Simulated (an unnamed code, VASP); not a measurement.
# Two plane-wave programs on Ru

```
Ru
1.0
    -1.69964    1.69964    1.69964
     1.69964   -1.69964    1.69964
     1.69964    1.69964   -1.69964
Ru
1
Direct
  0.00000 0.00000 0.00000
```

Alike in both runs: task single point; functional PBEsol; k mesh 8 × 8 × 8; occupations gaussian, width 0.1 eV; no spin polarisation.

|  | VASP | unnamed code |
| --- | --- | --- |
| version | VASP 6.6.1 | unnamed code |
| potentials or method | VASP PAW PBE potentials, release 64 (Ru_pv), cutoff 500 eV | scalar-relativistic, plane waves, PAW |
| valence electrons in the cell | 14 | 16 |

```tsv
	VASP	unnamed code	unnamed code less VASP
gap on the k mesh at the Fermi level (eV)	none	none	-
pressure (GPa)	-46.2	-46.2	+0.03
```

VASP's potentials were made for PBE, not for PBEsol. A gap of «none» marks a metal or a gap that the smearing closes. Both programs put the cell under strong tension, so it lies far from rest at this level. The functional is the same, so the differences come from potentials, cutoffs and numerics. VASP's potentials hold 14 valence electrons a cell and the unnamed code's 16, so a difference there can come from the potentials and not from the codes.

Noted on VASP's run: the cell as given lies far from equilibrium.
